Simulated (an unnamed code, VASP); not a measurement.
**One calculation of Mg2O5, two programs**

The input INCAR:

```
SYSTEM = Mg2O5
ALGO = Normal ; EDIFF = 1E-6
ENCUT = 520 ; GGA = PE
ISIF = 2 ; ISMEAR = 0
ISPIN = 2 ; LASPH = .True.
LCHARG = .False. ; LORBIT = 11
LREAL = .False. ; LWAVE = .False.
MAGMOM = 0 0 1 1 1 1 1 ; NBANDS = 30
NELM = 150 ; PREC = Accurate
SIGMA = 0.1
```

Contents of KPOINTS:

```
k-points
0
Gamma
  6 6 2
  0 0 0
```

POSCAR

```
Mg2O5
1.0
    3.5837565100      0.0000000000      0.0000000000
   -1.7918782500      3.1036241800      0.0000000000
    0.0000000000      0.0000000000      7.6941726000
Mg O
2 5
Direct
    0.0000000000      0.0000000000      0.0000000000
    0.0000000000      0.0000000000      0.5000000000
    0.5000000000      0.0000000000      0.5000000000
    0.0000000000      0.5000000000      0.5000000000
    0.5000000000      0.5000000000      0.5000000000
    0.0000000000      0.0000000000      0.2030656800
    0.0000000000      0.0000000000      0.7969343200
```

Input for the unnamed code:

```yaml
crystal:
  lattice:
    - [3.58375651, 0.0, 0.0]
    - [-1.79187825, 3.10362418, 0.0]
    - [0.0, 0.0, 7.6941726]
  atoms:
    - { symbol: Mg, position: [0.0, 0.0, 0.0] }
    - { symbol: Mg, position: [0.0, 0.0, 0.5] }
    - { symbol: O, position: [0.5, 0.0, 0.5], spin: 1.0 }
    - { symbol: O, position: [0.0, 0.5, 0.5], spin: 1.0 }
    - { symbol: O, position: [0.5, 0.5, 0.5], spin: 1.0 }
    - { symbol: O, position: [0.0, 0.0, 0.20306568], spin: 1.0 }
    - { symbol: O, position: [0.0, 0.0, 0.79693432], spin: 1.0 }
basis:
  ecutwfc: 420
kpoints:
  mp_grid: { grid: [6, 6, 2] }
hamiltonian:
  xc: pbe
scf:
  occupations: { method: gaussian, width: 0.1 }
  lower_state_search: "off"
output:
  forces: true
  stress: true
  eigenvalues: true
  populations: true
magnetization:
  spin_polarized: true
```

Alike in both runs: task single point; functional PBE; k mesh 6 × 6 × 2; occupations gaussian, width 0.1 eV; collinear spin.

```csv
,VASP,unnamed code
version,VASP 6.6.1,unnamed code
potentials or method,"VASP PAW PBE potentials, release 64 (Mg, O)","scalar-relativistic, plane waves, PAW"
plane-wave cutoff (eV),520,420
valence electrons in the cell,34,50
```

The unnamed code gave:

| Quantity | Value |
| --- | --- |
| gap on the k mesh at the Fermi level (eV) | none |
| rms of the force components (eV/Å) | 3.135 |
| net moment per atom (μB) | 0.27 |
| size of the moment on the site where the two differ most (μB) | 0.49 |

Task: Which values does VASP return?

Result: gap on the k mesh at the Fermi level (eV): none; rms of the force components (eV/Å): 3.305; net moment per atom (μB): 0.27; size of the moment on the site where the two differ most (μB): 0.56.

Site moments also hang on the region over which each program counts them. Atom by atom the forces differ by 0.170 eV/Å (rms over components). A gap of «none» marks a metal or a gap that the smearing closes. VASP's potentials hold 34 valence electrons a cell and the unnamed code's 50, so a difference there can come from the potentials and not from the codes.

The k mesh is coarse, so the values compare programs but aren't converged.

Cost of the runs:

- unnamed code: 15 s of wall time on 1 thread of an Arm Neoverse N1, started by `dft run input.yaml --threads 1 --pin off --max-ram 2048MiB --backend cpu --events-out ev --progress --plain --runs-dir out`.

Each time is that of a single run on a host shared with other jobs, which can slow it. A time includes anything else that the run computed. The unnamed code was a development build.
